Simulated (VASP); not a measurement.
# Ca2AsF (R-3m) in VASP: a series of runs

Runs on Ca2AsF. Level: PBE. Tasks: single point, relaxation of cell and atoms.

Everything below comes from runs of VASP 6.6.1. Logs are shortened: lines on timing, memory, paths and dates and some standing lists are left out, and cuts for length are marked.

### 1 The cell of the first run

It takes space group R-3m (No. 166, trigonal). The conventional cell has a = 4.160 Å, b = 4.160 Å, c = 18.111 Å, α = 90.00°, β = 90.00°, γ = 120.00°. Within 3.9 Å of Ca (site symmetry 3m) lie 3 F at 2.83 Å and 3 As at 2.84 Å and 6 Ca at 3.84 to 3.88 Å. As (site symmetry -3m) has 6 Ca at 2.84 Å within 3.7 Å. F (site symmetry -3m) has 6 Ca at 2.83 Å within 3.7 Å.

### 2 Single point, PBE

INCAR

```
SYSTEM = Ca2AsF
ALGO = Normal
EDIFF = 1E-7
ENCUT = 520
GGA = PE
ISIF = 2
ISMEAR = 0
LASPH = .True.
LCHARG = .True.
LELF = .True.
LREAL = .False.
LVHAR = .True.
LWAVE = .False.
NBANDS = 24
NELM = 80
PREC = Accurate
SIGMA = 0.1
```

KPOINTS

```
k-points
0
Gamma
  6 6 6
  0 0 0
```

POSCAR

```
Ca2AsF
1.0
    2.0800963654      1.2009441965      6.0370217053
   -2.0800963654      1.2009441965      6.0370217053
    0.0000000000     -2.4018883930      6.0370217053
Ca As F
2 1 1
Direct
    0.2506841125      0.2506841125      0.2506841125
    0.7493158875      0.7493158875      0.7493158875
    0.5000000000      0.5000000000      0.5000000000
    0.0000000000      0.0000000000      0.0000000000
```

Potentials or basis: VASP PAW PBE potentials, release 64 (Ca_sv, As, F).

Started as:

```bash
cat potpaw_PBE.64/Ca_sv/POTCAR potpaw_PBE.64/As/POTCAR potpaw_PBE.64/F/POTCAR > POTCAR
mpirun -np 1 vasp_std > vasp.out
```

OUTCAR:

```text
SYSTEM = Ca2AsF
   EDIFF = 1E-7
   ENCUT = 520
   GGA = PE
   ISIF = 2
   ISMEAR = 0
   LASPH = .True.
   LREAL = .False.
   NELM = 80
   PREC = Accurate

 ion  position               nearest neighbor table
   1  0.251  0.251  0.251-   3 2.84   3 2.84   3 2.84
   2  0.749  0.749  0.749-   3 2.84   3 2.84   3 2.84
   3  0.500  0.500  0.500-   1 2.84   2 2.84   1 2.84   1 2.84   2 2.84   2 2.84
   4  0.000  0.000  0.000-

  LATTYP: Found a trigonal (rhomboedric) cell.
 ALAT       =     6.4972839651
 COS(alpha) =     0.7950097478

  Lattice vectors:

 A1 = (   2.0800963654,   1.2009441965,   6.0370217053)
 A2 = (  -2.0800963654,   1.2009441965,   6.0370217053)
 A3 = (   0.0000000000,  -2.4018883930,   6.0370217053)

Analysis of symmetry for initial positions (statically):
=====================================================================
 Subroutine PRICEL returns:
 Original cell was already a primitive cell.

 Routine SETGRP: Setting up the symmetry group for a
 trigonal (rhombohedral) supercell.

 Subroutine GETGRP returns: Found 12 space group operations
 (whereof 12 operations were pure point group operations)
 out of a pool of 12 trial point group operations.

The static configuration has the point symmetry D_3d.

Analysis of symmetry for dynamics (positions and initial velocities):
=====================================================================
 Subroutine PRICEL returns:
 Original cell was already a primitive cell.

 Routine SETGRP: Setting up the symmetry group for a
 trigonal (rhombohedral) supercell.

 Subroutine GETGRP returns: Found 12 space group operations
 (whereof 12 operations were pure point group operations)
 out of a pool of 12 trial point group operations.

The dynamic configuration has the point symmetry D_3d.

 Subroutine INISYM returns: Found 12 space group operations
 (whereof 12 operations are pure point group operations),
 and found     1 'primitive' translations

----------------------------------------------------------------------------------------

                                     Primitive cell

  volume of cell :      90.4858

  direct lattice vectors                    reciprocal lattice vectors
     2.080096365  1.200944197  6.037021705     0.240373479  0.138779693  0.055214864
    -2.080096365  1.200944197  6.037021705    -0.240373479  0.138779693  0.055214864
     0.000000000 -2.401888393  6.037021705     0.000000000 -0.277559386  0.055214864

  length of vectors
     6.497283965  6.497283965  6.497283965     0.282998046  0.282998046  0.282998046

  position of ions in fractional coordinates (direct lattice)
     0.250684112  0.250684112  0.250684112
     0.749315888  0.749315888  0.749315888
     0.500000000  0.500000000  0.500000000
     0.000000000  0.000000000  0.000000000

  ion indices of the primitive-cell ions
   primitive index   ion index
                 1           1
                 2           2
                 3           3
                 4           4

----------------------------------------------------------------------------------------

 KPOINTS: k-points

Automatic generation of k-mesh.
 Grid dimensions read from file:
 generate k-points for:    6    6    6

 Generating k-lattice:

  Cartesian coordinates                     Fractional coordinates (reciprocal lattice)
     0.040062246  0.023129949  0.009202477     0.166666667 -0.000000000  0.000000000
    -0.040062246  0.023129949  0.009202477    -0.000000000  0.166666667  0.000000000
     0.000000000 -0.046259898  0.009202477     0.000000000  0.000000000  0.166666667

  Length of vectors
     0.047166341  0.047166341  0.047166341

  Shift w.r.t. Gamma in fractional coordinates (k-lattice)
     0.000000000  0.000000000  0.000000000

 Subroutine IBZKPT returns following result:
 ===========================================

 Found     32 irreducible k-points:

 Following reciprocal coordinates:
            Coordinates               Weight
  0.000000  0.000000  0.000000      1.000000
  0.166667  0.000000  0.000000      6.000000
  0.333333  0.000000  0.000000      6.000000
  0.500000  0.000000  0.000000      3.000000
  0.166667  0.166667  0.000000      6.000000
  0.333333  0.166667  0.000000     12.000000
[... 16 lines left out ...]
  0.500000  0.500000  0.166667      6.000000
 -0.333333  0.500000  0.166667     12.000000
 [... further k-points ...]
   k-points           NKPTS =     32   k-points in BZ     NKDIM =     32   number of bands    NBANDS=     24
   number of dos      NEDOS =    301   number of ions     NIONS =      4
   total plane-waves  NPLWV = 110592
   dimension x,y,z NGX =    48 NGY =   48 NGZ =   48
   dimension x,y,z NGXF=    96 NGYF=   96 NGZF=   96
   ions per type =               2   1   1
   NGX,Y,Z   is equivalent  to a cutoff of  12.28, 12.28, 12.28 a.u.
   NGXF,Y,Z  is equivalent  to a cutoff of  24.56, 24.56, 24.56 a.u.
 SYSTEM =  Ca2AsF
   PREC   = accura    normal or accurate (medium, high low for compatibility)
   ISTART =      0    job   : 0-new  1-cont  2-samecut
   ICHARG =      2    charge: 1-file 2-atom 10-const
   ISPIN  =      1    spin polarized calculation?
   LNONCOLLINEAR =      F non collinear calculations
   LSORBIT =      F    spin-orbit coupling
   LASPH  =      T    aspherical Exc in radial PAW
   ENCUT  =  520.0 eV  38.22 Ry    6.18 a.u.  12.08 12.08 12.08*2*pi/ulx,y,z
   NELM   =     80;   NELMIN=  2; NELMDL= -5     # of ELM steps
   EDIFF  = 0.1E-06   stopping-criterion for ELM
   LREAL  =      F    real-space projection
   EDIFFG = 0.1E-05   stopping-criterion for IOM
   NSW    =      0    number of steps for IOM
   IBRION =     -1    ionic relax: 0-MD 1-quasi-New 2-CG
   NFREE  =      0    steps in history (QN), initial steepest desc. (CG)
   ISIF   =      2    stress and relaxation
   ISYM   =      2    0-nonsym 1-usesym 2-fastsym
   POTIM  = 0.5000    time-step for ionic-motion
   TEBEG  =    0.0;   TEEND  =   0.0 temperature during run
   PSTRESS=    0.0 pullay stress
   NELECT =      32.0000    total number of electrons
   NUPDOWN=      -1.0000    fix difference up-down
   EMIN   =  10.00;   EMAX   =-10.00  energy-range for DOS
   EFERMI =   0.00;   METHOD = LEGACY
   ISMEAR =     0;   SIGMA  =   0.10  broadening in eV -4-tet -1-fermi 0-gaus
   EFERMI_NEDOS =   21; number of points for ismear=-14 and -15
   IALGO  =     38    algorithm
   IMIX   =      4    mixing-type and parameters
     AMIX     =   0.40;   BMIX     =  1.00
     AMIX_MAG =   1.60;   BMIX_MAG =  1.00
  volume/ion in A,a.u.               =      22.62       152.66
  Fermi-wavevector in a.u.,A,eV,Ry     =   1.157705  2.187746 18.235642  1.340282
  Thomas-Fermi vector in A             =   2.294314
   LORBIT       =      0    0 simple, 1 ext, 2 COOP (PROOUT), +10 PAW based schemes
   GGA     = PE    functional components
   LHFCALC =     F    Hartree Fock is set to
   AEXX    =    0.0000 exact exchange contribution
   IVDW    =     0    specifies the selected vdW correction
   LEPSILON=     F    determine dielectric tensor
   LRPA    =     F    only Hartree local field effects (RPA)
 non-spin polarized calculation
 Gauss-broadening in eV      SIGMA  =   0.10
  energy-cutoff  :      520.00
  volume of cell :       90.49
 maximum number of plane-waves:      2459
   NGX = 25   NGY = 25   NGZ = 25

 number of electron      32.0000003 magnetization

 Free energy of the ion-electron system (eV)
  ---------------------------------------------------
  ext. energy  EPLUGINS =         0.00000000
  ---------------------------------------------------
  free energy    TOTEN  =       -18.21119201 eV

  energy without entropy =      -18.21119201  energy(sigma->0) =      -18.21119201

 E-fermi :   3.3331     XC(G=0):  -8.9942

 val. band max:        2.9300643387   @ k =   0.0000   0.0000   0.0000
 cond. band min:       3.7234067933   @ k =   0.0000   0.0000   0.0000
 fundamental gap:      0.7933424545
 Fermi energy:         3.3330766186

 k-point     1 :       0.0000    0.0000    0.0000
  band No.  band energies     occupation
      1     -37.6959      2.00000
      2     -37.6772      2.00000
      3     -20.6511      2.00000
      4     -18.8143      2.00000
      5     -18.6999      2.00000
      6     -18.6775      2.00000
[... 16 lines left out ...]
     23       7.9302      0.00000
     24       8.0428      0.00000

 k-point     2 :       0.1667    0.0000    0.0000
  band No.  band energies     occupation
      1     -37.6934      2.00000
      2     -37.6772      2.00000
      3     -20.6503      2.00000
      4     -18.8194      2.00000
      5     -18.7085      2.00000
      6     -18.6936      2.00000
[... 16 lines left out ...]
     23       7.6942      0.00000
     24       7.8978      0.00000

 k-point     3 :       0.3333    0.0000    0.0000
  band No.  band energies     occupation
      1     -37.6875      2.00000
      2     -37.6782      2.00000
      3     -20.6498      2.00000
      4     -18.8086      2.00000
      5     -18.7339      2.00000
      6     -18.7279      2.00000
[... 16 lines left out ...]
     23       7.5281      0.00000
     24       7.7559      0.00000

 k-point     4 :       0.5000    0.0000    0.0000
  band No.  band energies     occupation
      1     -37.6818      2.00000
      2     -37.6816      2.00000
      3     -20.6501      2.00000
      4     -18.7729      2.00000
      5     -18.7701      2.00000
      6     -18.7472      2.00000
[... 16 lines left out ...]
     23       7.8272      0.00000
     24       7.8423      0.00000

 k-point     5 :       0.1667    0.1667    0.0000
  band No.  band energies     occupation
      1     -37.6931      2.00000
      2     -37.6775      2.00000
      3     -20.6504      2.00000
      4     -18.8206      2.00000
      5     -18.7089      2.00000
      6     -18.6869      2.00000
[... 451 lines left out ...]
 k-point    22 :      -0.1667    0.3333    0.1667
  band No.  band energies     occupation
      1     -37.6847      2.00000
      2     -37.6786      2.00000
      3     -20.6501      2.00000
      4     -18.8122      2.00000
      5     -18.7596      2.00000
      6     -18.7165      2.00000
[... 16 lines left out ...]
     23       7.9773      0.00000
     24       8.4188      0.00000

 k-point    23 :       0.5000    0.5000    0.1667
  band No.  band energies     occupation
      1     -37.6856      2.00000
      2     -37.6802      2.00000
      3     -20.6513      2.00000
      4     -18.8193      2.00000
      5     -18.7443      2.00000
      6     -18.7021      2.00000
[... 16 lines left out ...]
     23       7.9427      0.00000
     24       8.0215      0.00000

 k-point    24 :      -0.3333    0.5000    0.1667
  band No.  band energies     occupation
      1     -37.6832      2.00000
      2     -37.6801      2.00000
      3     -20.6509      2.00000
      4     -18.8126      2.00000
      5     -18.7706      2.00000
      6     -18.7141      2.00000
[... 16 lines left out ...]
     23       7.9698      0.00000
     24       8.3898      0.00000

 [... further k-points ...]

------------------------ aborting loop because EDIFF is reached ----------------------------------------

  FORCE on cell =-STRESS in cart. coord.  units (eV):
  Direction    XX          YY          ZZ          XY          YZ          ZX
  --------------------------------------------------------------------------------------
  -------------------------------------------------------------------------------------
  Total        0.2764329      0.2764329     -0.0019805      0.0000000      0.0000000      0.0000000
  in kB        4.8946317      4.8946317     -0.0350669      0.0000000      0.0000000      0.0000000
  external PRESSURE =       3.2513988 kB  Pullay stress =       0.0000000 kB

 VOLUME and BASIS-vectors are now :
 -----------------------------------------------------------------------------
  energy-cutoff  :      520.00
  volume of cell :       90.49
      direct lattice vectors                 reciprocal lattice vectors
     2.080096365  1.200944197  6.037021705     0.240373479  0.138779693  0.055214864
    -2.080096365  1.200944197  6.037021705    -0.240373479  0.138779693  0.055214864
     0.000000000 -2.401888393  6.037021705     0.000000000 -0.277559386  0.055214864

 POSITION                                       TOTAL-FORCE (eV/Angst)
 -----------------------------------------------------------------------------------
      0.00000      0.00000      4.54016         0.000000     -0.000000      0.044367
      0.00000      0.00000     13.57091         0.000000      0.000000     -0.044367
      0.00000      0.00000      9.05553         0.000000      0.000000      0.000000
      0.00000      0.00000      0.00000        -0.000000      0.000000     -0.000000
 -----------------------------------------------------------------------------------
    total drift:                                0.000000      0.000000     -0.000000

  FREE ENERGIE OF THE ION-ELECTRON SYSTEM (eV)
  ---------------------------------------------------
  free  energy   TOTEN  =       -18.2111920101 eV

  energy  without entropy=      -18.2111920099  energy(sigma->0) =      -18.21119201
```

Wall time 96 s (1 thread of Intel Xeon 6975P-C (Granite Rapids), shared host); peak memory 0.35 GiB.

What came out:

```yaml
Free_energy: -18.2112 eV
Pressure: 0.3 GPa
Largest_force: 0.044 eV/Å
Band_gap_on_the_k_mesh: 0.79 eV
```

Forces in eV/Å, atoms in the order of the input:
```
Ca   0.000  0.000  0.044
Ca   0.000  0.000 -0.044
As   0.000  0.000  0.000
F    0.000  0.000  0.000
```

Stress tensor (GPa, compression positive):
```
0.49 0.00 0.00
0.00 0.49 0.00
0.00 0.00 0.00
```

Caveat: semilocal functionals underestimate gaps, and a narrow one can read as zero. A k mesh can miss the band edges.

(Continued in part 2 of 3.)
